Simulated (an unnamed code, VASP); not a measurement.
## One calculation of EuZn3, two programs

Contents of INCAR:

```
PREC = Accurate
ENCUT = 520
EDIFF = 1E-7
ISMEAR = 0
SIGMA = 0.05
LREAL = False
LASPH = True
NELM = 150
ALGO = Normal
ISIF = 2
LWAVE = False
LCHARG = True
ISPIN = 2
MAGMOM = 7.64 0.07 0.07 0.07
LORBIT = 11
LMAXMIX = 6
LDAU = True
LDAUTYPE = 2
LDAUL = 3 -1
LDAUU = 6 0
LDAUJ = 0 0
LDAUPRINT = 1
GGA = PE
LELF = True
LVHAR = True
NBANDS = 38
```

The input KPOINTS:

```
regular mesh
0
Gamma
  6 6 6
```

POSCAR

```
EuZn3
1.0
    4.4432848679      0.0000000000      0.0000000000
    0.0000000000      4.4432848679      0.0000000000
    0.0000000000      0.0000000000      4.4432848679
Eu Zn
1 3
Direct
    0.0000000000      0.0000000000      0.0000000000
    0.0000000000      0.5000000000      0.5000000000
    0.5000000000      0.5000000000      0.0000000000
    0.5000000000      0.0000000000      0.5000000000
```

Input for the unnamed code:

```yaml
crystal:
  lattice:
    - [4.4432848679, 0.0, 0.0]
    - [0.0, 4.4432848679, 0.0]
    - [0.0, 0.0, 4.4432848679]
  atoms:
    - { symbol: Eu, position: [0.0, 0.0, 0.0], spin: 7.64 }
    - { symbol: Zn, position: [0.0, 0.5, 0.5] }
    - { symbol: Zn, position: [0.5, 0.5, 0.0] }
    - { symbol: Zn, position: [0.5, 0.0, 0.5] }
basis:
  ecutwfc: 420
  ecutrho_ratio: 4
kpoints:
  mp_grid: { grid: [6, 6, 6] }
hamiltonian:
  xc: pbe
  hubbard:
    sites:
      - { species: Eu, l: f, u_eff: 6.0, starting_ns: start.occupation_matrices }
    ns_hold: { iters: 6 }
scf:
  occupations: { method: gaussian, width: 0.05 }
  lower_state_search: "off"
output:
  forces: true
  stress: true
  eigenvalues: true
  populations: true
  hubbard: { sites: [{ species: Eu, l: f }] }
magnetization:
  spin_polarized: true
```

Alike in both runs: task single point; functional PBE; k mesh 6 × 6 × 6; occupations gaussian, width 0.05 eV; collinear spin; Hubbard terms Eu f U = 6.0 eV.

```csv
,VASP,unnamed code
version,VASP 6.6.1,unnamed code
potentials or method,"VASP PAW PBE potentials, release 64 (Eu, Zn)","scalar-relativistic, plane waves, PAW"
plane-wave cutoff (eV),520,420
valence electrons in the cell,53,53
```

The unnamed code gave:

- gap on the k mesh at the Fermi level (eV): none
- pressure (GPa): 0.7
- net moment per atom (μB): 1.89
- size of the moment on the site where the two differ most (μB): 6.94

**Question.** Estimate VASP's values.

**Answer.** gap on the k mesh at the Fermi level (eV): none; pressure (GPa): 1.1; net moment per atom (μB): 1.89; size of the moment on the site where the two differ most (μB): 6.77.

Site moments also hang on the region over which each program counts them. The programs project onto different local orbitals, so the same U acts differently, and such runs can settle in different states. A gap of «none» marks a metal or a gap that the smearing closes. The unnamed code's warnings: filled band counts differ across k points.

Spin-orbit coupling is off throughout.

Cost of the runs:

- unnamed code: 8.7 s of wall time on 2 threads of an Arm Neoverse V2, started by `dft run input.yaml --threads 2 --pin off --max-ram 2662MiB --backend cpu --events-out ev --progress --plain --runs-dir out`.

Each time is that of a single run on a shared host, so it is rough. A run may also have computed things that aren't shown. The unnamed code was a development build. These times show the scale of the cost.
